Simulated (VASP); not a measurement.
# Ga3AsP2 (Imm2) in VASP: single point with r2SCAN

Aim: the single point of Ga3AsP2 with r2SCAN.

Everything below comes from runs of VASP 6.6.1. Logs are shortened: lines on timing, memory, paths and dates and some standing lists are left out, and cuts for length are marked.

### 1 The cell of the first run

The structure is orthorhombic, space group Imm2 (No. 44). Conventional cell: a = 3.904 Å, b = 11.712 Å, c = 5.522 Å, α = 90.00°, β = 90.00°, γ = 90.00°. Within 3.1 Å of P (site symmetry m) lie 4 Ga at 2.36 to 2.37 Å. Ga (site symmetry m) has 3 P at 2.36 to 2.37 Å and 1 As at 2.45 Å within 3.1 Å. Within 3.1 Å of Ga (site symmetry mm2) lie 2 P at 2.36 Å and 2 As at 2.43 Å. Within 3.2 Å of As (site symmetry mm2) lie 4 Ga at 2.43 to 2.45 Å.

### 2 Single point, r2SCAN

POSCAR

```
Ga3AsP2
1.0
   -1.9520172128      5.8562300915      2.7607697518
    1.9520172128     -5.8562300915      2.7607697518
    1.9520172128      5.8562300915     -2.7607697518
P Ga As
2 3 1
Direct
    0.3329121609      0.0003232397      0.3325889212
    0.6677343185      0.0003232397      0.6674110788
    0.5733770216      0.7443968153      0.8289802063
    0.9154166090      0.7443968153      0.1710197937
    0.2613419616      0.7613419616      0.5000000000
   -0.0007820714     -0.0007820714      0.0000000000
```

INCAR.step1

```
  PREC = Accurate
  ENCUT = 520
  ISMEAR = 0
  SIGMA = 0.01
  LREAL = F
  LASPH = T
  NELM = 100
  NBANDS = 36
  GGA = PE
  ALGO = Normal
  EDIFF = 1E-4
  LWAVE = T
  LCHARG = F
```

INCAR.step2

```
  PREC = Accurate
  ENCUT = 520
  EDIFF = 1E-6
  ISMEAR = 0
  SIGMA = 0.01
  LREAL = F
  LASPH = T
  NELM = 100
  ALGO = Normal
  ISIF = 2
  LWAVE = F
  LCHARG = F
  METAGGA = R2SCAN
  LMIXTAU = T
  NBANDS = 36
  ISTART = 1
```

KPOINTS

```
regular mesh
0
Gamma
  8 8 8
```

Potentials or basis: VASP PAW PBE potentials, release 64 (P, Ga_d, As).

On the command line:

```
$ cat potpaw_PBE.64/P/POTCAR potpaw_PBE.64/Ga_d/POTCAR potpaw_PBE.64/As/POTCAR > POTCAR
$ cp INCAR.step1 INCAR
$ mpirun -np 1 vasp_std > vasp.out
$ cp INCAR.step2 INCAR
$ mpirun -np 1 vasp_std > vasp.out
```

OUTCAR:

```text
PREC = Accurate
   ENCUT = 520
   EDIFF = 1E-6
   ISMEAR = 0
   LREAL = F
   LASPH = T
   NELM = 100
   ISIF = 2
   METAGGA = R2SCAN
   ISTART = 1

 ion  position               nearest neighbor table
   1  0.333  0.000  0.333-   4 2.36   5 2.36   3 2.37   3 2.37
   2  0.668  0.000  0.667-   3 2.36   5 2.36   4 2.37   4 2.37
   3  0.573  0.744  0.829-   2 2.36   1 2.37   1 2.37   6 2.45
   4  0.915  0.744  0.171-   1 2.36   2 2.37   2 2.37   6 2.45
   5  0.261  0.761  0.500-   1 2.36   2 2.36   6 2.43   6 2.43
   6  0.999  0.999  0.000-   5 2.43   5 2.43   4 2.45   3 2.45

  LATTYP: Found a body centered orthorhombic cell.
 ALAT       =     3.9040344256
 B/A-ratio  =     1.4143162948
 C/A-ratio  =     3.0000914198

  Lattice vectors:

 A1 = (  -1.9520172128,   5.8562300915,  -2.7607697518)
 A2 = (   1.9520172128,   5.8562300915,   2.7607697518)
 A3 = (   1.9520172128,  -5.8562300915,  -2.7607697518)

Analysis of symmetry for initial positions (statically):
=====================================================================
 Subroutine PRICEL returns:
 Original cell was already a primitive cell.

 Routine SETGRP: Setting up the symmetry group for a
 body centered orthorhombic supercell.

 Subroutine GETGRP returns: Found  4 space group operations
 (whereof  4 operations were pure point group operations)
 out of a pool of  8 trial point group operations.

The static configuration has the point symmetry C_2v.

Analysis of symmetry for dynamics (positions and initial velocities):
=====================================================================
 Subroutine PRICEL returns:
 Original cell was already a primitive cell.

 Routine SETGRP: Setting up the symmetry group for a
 body centered orthorhombic supercell.

 Subroutine GETGRP returns: Found  4 space group operations
 (whereof  4 operations were pure point group operations)
 out of a pool of  8 trial point group operations.

The dynamic configuration has the point symmetry C_2v.

 Subroutine INISYM returns: Found  4 space group operations
 (whereof  4 operations are pure point group operations),
 and found     1 'primitive' translations

----------------------------------------------------------------------------------------

                                     Primitive cell
[... 93 lines left out ...]
   ISPIN  =      1    spin polarized calculation?
   LNONCOLLINEAR =      F non collinear calculations
   LSORBIT =      F    spin-orbit coupling
   LASPH  =      T    aspherical Exc in radial PAW
   ENCUT  =  520.0 eV  38.22 Ry    6.18 a.u.  12.57 12.57 12.57*2*pi/ulx,y,z
   NELM   =    100;   NELMIN=  2; NELMDL=  0     # of ELM steps
   EDIFF  = 0.1E-05   stopping-criterion for ELM
   LREAL  =      F    real-space projection
   EDIFFG = 0.1E-04   stopping-criterion for IOM
   NSW    =      0    number of steps for IOM
   IBRION =     -1    ionic relax: 0-MD 1-quasi-New 2-CG
   NFREE  =      0    steps in history (QN), initial steepest desc. (CG)
   ISIF   =      2    stress and relaxation
   ISYM   =      2    0-nonsym 1-usesym 2-fastsym
   POTIM  = 0.5000    time-step for ionic-motion
   TEBEG  =    0.0;   TEEND  =   0.0 temperature during run
   PSTRESS=    0.0 pullay stress
   NELECT =      54.0000    total number of electrons
   NUPDOWN=      -1.0000    fix difference up-down
   EMIN   =  10.00;   EMAX   =-10.00  energy-range for DOS
   EFERMI =   0.00;   METHOD = LEGACY
   ISMEAR =     0;   SIGMA  =   0.01  broadening in eV -4-tet -1-fermi 0-gaus
   EFERMI_NEDOS =   21; number of points for ismear=-14 and -15
   IALGO  =     38    algorithm
   IMIX   =      4    mixing-type and parameters
     AMIX     =   0.40;   BMIX     =  1.00
     AMIX_MAG =   1.60;   BMIX_MAG =  1.00
  volume/ion in A,a.u.               =      21.04       141.98
  Fermi-wavevector in a.u.,A,eV,Ry     =   1.233508  2.330993 20.701848  1.521543
  Thomas-Fermi vector in A             =   2.368236
   LORBIT       =      0    0 simple, 1 ext, 2 COOP (PROOUT), +10 PAW based schemes
   METAGGA = R2SCAN    functional components
   LHFCALC =     F    Hartree Fock is set to
   AEXX    =    0.0000 exact exchange contribution
   IVDW    =     0    specifies the selected vdW correction
   LEPSILON=     F    determine dielectric tensor
   LRPA    =     F    only Hartree local field effects (RPA)
 non-spin polarized calculation
 Gauss-broadening in eV      SIGMA  =   0.01
  energy-cutoff  :      520.00
  volume of cell :      126.24
 maximum number of plane-waves:      3434
   NGX = 25   NGY = 25   NGZ = 25

 number of electron      53.9999998 magnetization

 Free energy of the ion-electron system (eV)
  ---------------------------------------------------
  ext. energy  EPLUGINS =         0.00000000
  ---------------------------------------------------
  free energy    TOTEN  =       -69.95761647 eV

  energy without entropy =      -69.95761647  energy(sigma->0) =      -69.95761647

 E-fermi :   4.2918     XC(G=0): -10.4431

 val. band max:        4.2156928261   @ k =   0.0000   0.0000   0.0000
 cond. band min:       5.9562600515   @ k =   0.5000   0.0000  -0.0000
 fundamental gap:      1.7405672254
 Fermi energy:         4.2917524621

 k-point     1 :       0.0000    0.0000    0.0000
  band No.  band energies     occupation
      1     -11.0162      2.00000
      2     -11.0070      2.00000
      3     -10.9129      2.00000
      4     -10.9114      2.00000
      5     -10.9065      2.00000
      6     -10.8702      2.00000
[... 925 lines left out ...]
     35      10.0687      0.00000
     36      10.3131      0.00000

 [... further k-points ...]
[... 5 lines left out ...]
  --------------------------------------------------------------------------------------
  -------------------------------------------------------------------------------------
  Total        0.0151097      0.0037266      0.0195135      0.0000000      0.0000000      0.0000000
  in kB        0.1917674      0.0472967      0.2476585      0.0000000      0.0000000      0.0000000
  external PRESSURE =       0.1622409 kB  Pullay stress =       0.0000000 kB

 VOLUME and BASIS-vectors are now :
 -----------------------------------------------------------------------------
  energy-cutoff  :      520.00
  volume of cell :      126.24
      direct lattice vectors                 reciprocal lattice vectors
    -1.952017213  5.856230091  2.760769752     0.000000000  0.085379159  0.181108910
     1.952017213 -5.856230091  2.760769752     0.256145282  0.000000000  0.181108910
     1.952017213  5.856230091 -2.760769752     0.256145282  0.085379159  0.000000000

 POSITION                                       TOTAL-FORCE (eV/Angst)
 -----------------------------------------------------------------------------------
      0.00000      3.89543      0.00178         0.000000     -0.002051     -0.004061
      0.00000      7.81703      0.00178         0.000000      0.002051     -0.004061
      1.95202      3.85317      1.34945        -0.000000     -0.011924      0.000571
      0.00000      2.00306      4.11022        -0.000000      0.011924      0.000571
      1.95202     -0.00000      1.44301         0.000000     -0.000000      0.007205
      0.00000      0.00000      5.51722        -0.000000     -0.000000     -0.000225
 -----------------------------------------------------------------------------------
    total drift:                               -0.000029     -0.000122      0.014288

  FREE ENERGIE OF THE ION-ELECTRON SYSTEM (eV)
  ---------------------------------------------------
  free  energy   TOTEN  =       -69.9576164683 eV

  energy  without entropy=      -69.9576164683  energy(sigma->0) =      -69.95761647
```

Wall time 25 min (1 thread of AMD EPYC 9R45 (Zen 5), shared host); peak memory 0.6 GiB.

Results:

| Property | Result |
| --- | --- |
| Free energy | -69.9576 eV |
| Pressure | 0.0 GPa |
| Largest force | 0.012 eV/Å |
| Band gap on the k mesh | 1.74 eV (least direct gap 1.82 eV) |

Forces on the atoms (eV/Å):
```
P    0.000 -0.002 -0.004
P    0.000  0.002 -0.004
Ga   0.000 -0.012  0.001
Ga   0.000  0.012  0.001
Ga   0.000  0.000  0.007
As   0.000  0.000  0.000
```

Caveat: the PAW data sets were made with another functional, which shifts forces and pressure a little. A k mesh can miss the band edges.
